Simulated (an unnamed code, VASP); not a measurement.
# Two plane-wave programs on W

```xyz
4
Lattice="-1.5772 1.5772 -1.5772 -1.5772 -1.5772 1.5772 0.0000 6.8346 5.7829" Properties=species:S:1:pos:R:3 pbc="T T T"
W     0.0000    5.5201    5.5201
W    -1.5772    0.7886    0.7886
W     0.0000    2.3658    2.3658
W    -1.5772    3.9430    3.9430
```

Alike in both runs: task single point; functional PBEsol; k mesh 23 × 23 × 7; occupations gaussian, width 0.15 eV; no spin polarisation.

```csv
,VASP,unnamed code
version,VASP 6.6.1,unnamed code
potentials or method,"VASP PAW PBE potentials, release 64 (W_sv)","scalar-relativistic, plane waves, PAW"
plane-wave cutoff (eV),520,420
valence electrons in the cell,56,56
```

```tsv
	VASP	unnamed code	unnamed code less VASP
gap on the k mesh at the Fermi level (eV)	none	none	-
pressure (GPa)	3.1	2.5	-0.68
traceless stress, the component that is largest in VASP (GPa)	6.10	6.06	-0.044
rms of the force components (eV/Å)	0.689	0.686	-0.0027
```

VASP's potentials were made for PBE, not for PBEsol. Atom by atom the forces differ by 0.003 eV/Å (rms over components). A gap of «none» marks a metal or a gap that the smearing closes. With one functional, cell and mesh, what is left measures potentials, basis and numerics.

Neither program's run includes spin-orbit coupling.

Cost of the runs:

|  | VASP | unnamed code |
| --- | --- | --- |
| wall time | not given | 41 s |
| run on | 4 cores (one MPI rank each) | 2 threads |
| processor | virtual AMD Turin | Arm Neoverse V1 |
| launch command | `mpirun -np 4 vasp_std > vasp.out` | `dft run input.yaml --threads 2 --pin off --max-ram 5120MiB --backend cpu --events-out ev --progress --plain --runs-dir out` |

Each time is that of a single run on a host shared with other jobs, which can slow it. A time includes anything else that the run computed. The unnamed code was a development build.
